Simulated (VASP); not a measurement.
TaCo:

```
CELL_PARAMETERS angstrom
3.06840 0.00000 0.00000
0.00000 3.06840 0.00000
0.00000 0.00000 3.06840
ATOMIC_POSITIONS crystal
Ta 0.00000 0.00000 0.00000
Co 0.50000 0.50000 0.50000
```

Base run:

| Item | Value |
| --- | --- |
| Program | VASP 6.6.1 |
| Functional | PBEsol |
| Potentials or basis | VASP PAW PBE potentials, release 64 (Ta_pv, Co) |
| Cutoff | 600 eV |
| k mesh | 7 × 7 × 7 |
| Occupations | fermi-dirac, width 0.05 eV |
| Spin | collinear spin, ferromagnetic start |
| Starting moments | [0.0, 2.5] μB |

Its results: pressure -6.1 GPa; net moment 1.66 μB per cell; site moments Ta +0.21; Co +1.38 μB.

**Question.** The run is repeated on the same cell with these changes: k mesh from 7 × 7 × 7 to 3 × 3 × 3. What comes out?

**Answer.** Pressure -7.6 GPa; net moment 1.15 μB per cell; site moments Ta +0.04; Co +1.13 μB.

Caveats: some runs use coarse meshes; the PAW data sets were made with another functional, which shifts forces and pressure a little; the cell stands under tension (at least some runs).

Time and hardware: of two timed runs behind this (PBEsol single point; inputs of 2 atoms), the shorter took 11 s of wall time and the longer 35 s, on one MPI rank of Intel Xeon (Emerald Rapids). Launch command: `mpirun -np 1 vasp_std > vasp.out`. The hosts were shared, so the times are rough.
